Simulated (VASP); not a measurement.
Ba2CdB2:

```
CELL_PARAMETERS angstrom
3.22575 -3.77731 0.00000
3.22575 3.77731 0.00000
0.00000 0.00000 5.26363
ATOMIC_POSITIONS crystal
Ba 0.50000 0.50000 0.00000
Ba 0.00000 0.00000 0.50000
Cd 0.50000 0.50000 0.50000
B 0.29010 0.70990 0.50000
B 0.70990 0.29010 0.50000
```

The cell was generated, and may not be a known phase.

```yaml
Program: VASP 6.6.1
Task: relaxation of cell and atoms
Functional: PBE
Potentials_or_basis: VASP PAW PBE potentials, release 64 (Ba_sv, Cd, B)
Cutoff: 600 eV
k_mesh: 4 × 4 × 4
Occupations: gaussian, width 0.1 eV
Spin: no spin polarisation
```

At the start: pressure 44.7 GPa; volume 25.65 Å³/atom.

Q: How do energy, volume and symmetry change on relaxing?

A: Over 24 steps the energy falls by 2152.0 meV/atom and the volume is 42.78 Å³/atom (+66.7 %); space group Cmmm (No. 65, to 0.1 Å) before and after.

The path:
| step | energy change (eV) | largest force (eV/Å) | pressure (GPa) | volume (Å³) |
| --- | --- | --- | --- | --- |
| 1 | 0.0000 | 17.5803 | 44.67 | 128.27 |
| 2 | -5.8172 | 1.3516 | -0.64 | 291.36 |
| 3 | -5.9478 | 1.5112 | -0.34 | 283.30 |
| 4 | -6.0433 | 1.6427 | -0.11 | 276.96 |
| 5 | -6.4721 | 2.4550 | 1.20 | 241.32 |
| 6 | -7.0928 | 4.8506 | 4.74 | 180.74 |
| 7 | -7.2132 | 5.5290 | 9.88 | 153.51 |
| 8 | -7.0941 | 5.3704 | 5.90 | 172.05 |
| 9 | -7.1896 | 5.7129 | 8.46 | 159.50 |
| 10 | -7.1319 | 5.5591 | 6.49 | 167.27 |
| 11 | -9.5436 | 2.7162 | 0.64 | 206.36 |
| 12 | -9.9348 | 1.7602 | -1.16 | 227.66 |
| 13 | -9.9545 | 1.6057 | -1.45 | 232.11 |
| 14 | -10.4447 | 1.4713 | -0.84 | 220.38 |
| 15 | -10.5100 | 0.9239 | 2.29 | 200.77 |
| 16 | -10.6441 | 1.0787 | -0.32 | 212.49 |
| 17 | -10.6702 | 0.0707 | 0.96 | 205.11 |
| 18 | -10.6925 | 0.6113 | 0.21 | 208.43 |
| 19 | -10.6936 | 0.5132 | 0.34 | 207.76 |
| 20 | -10.7378 | 0.1291 | 0.31 | 209.52 |
| 21 | -10.7489 | 0.2496 | 0.35 | 211.32 |
| 22 | -10.7540 | 0.0964 | -0.25 | 216.02 |
| 23 | -10.7587 | 0.0308 | -0.02 | 214.08 |
| 24 | -10.7598 | 0.0099 | 0.00 | 213.88 |

Final structure:
```yaml
crystal:
  lattice:
    - [3.27307, -4.92821, 0.00000]
    - [3.27307, 4.92821, 0.00000]
    - [0.00000, 0.00000, 6.62958]
  atoms:
    - { symbol: Ba, position: [0.50000, 0.50000, 0.00000] }
    - { symbol: Ba, position: [0.00000, 0.00000, 0.50000] }
    - { symbol: Cd, position: [0.50000, 0.50000, 0.50000] }
    - { symbol: B, position: [0.28379, 0.71621, 0.50000] }
    - { symbol: B, position: [0.71621, 0.28379, 0.50000] }
```

Caveat: the volume moved by over 15 % at a fixed basis, so the end points are rough.

Run time: the PBE cell relaxation behind this (5 atoms in its input) took 32 min of wall time on one MPI rank of virtual AMD Turin. Launch command: `mpirun -np 1 vasp_std > vasp.out`. The host was shared with other jobs, which can slow a run.
